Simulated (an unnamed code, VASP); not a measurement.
## AlNi3: VASP beside the unnamed code

```
Ni Al
1.0
     3.52305    0.00000    0.00000
     0.00000    3.52305    0.00000
     0.00000    0.00000    3.59352
Ni Al
3 1
Cartesian
  1.7615 1.7615 0.0000
  1.7615 0.0000 1.7968
  0.0000 1.7615 1.7968
  0.0000 0.0000 0.0000
```

Change from the starting cell: strain_z = 0.02.

Alike in both runs: task single point; functional PBEsol; k mesh 8 × 8 × 8; occupations fermi-dirac, width 0.05 eV; collinear spin.

|  | VASP | unnamed code |
| --- | --- | --- |
| version | VASP 6.6.1 | unnamed code |
| potentials or method | VASP PAW PBE potentials, release 64 (Ni, Al), cutoff 520 eV | all-electron LAPW, scalar-relativistic |

|  | VASP | unnamed code | unnamed code less VASP |
| --- | --- | --- | --- |
| gap on the k mesh at the Fermi level (eV) | none | none | - |
| pressure (GPa) | -4.2 | -4.5 | -0.30 |
| traceless stress, the component that is largest in VASP (GPa) | -1.21 | -1.23 | -0.015 |
| net moment per atom (μB) | 0.16 | 0.17 | +0.010 |
| size of the moment on the site where the two differ most (μB) | 0.23 | 0.25 | +0.020 |

VASP's potentials were made for PBE, not for PBEsol. Site moments also hang on the region over which each program counts them. A gap of «none» marks a metal or a gap that the smearing closes. The unnamed code ran all-electron here, and VASP with PAW potentials.

How long it took:

- unnamed code: 34 s of wall time on 4 threads of an Arm Neoverse V2, started by `dft run input.yaml --threads 4 --pin off --max-ram 12288MiB --backend cpu --events-out ev --progress --plain --runs-dir out`.

Each time is that of a single run on a host shared with other jobs, which can slow it. A time includes anything else that the run computed. The unnamed code was a development build. These times show the scale of the cost.
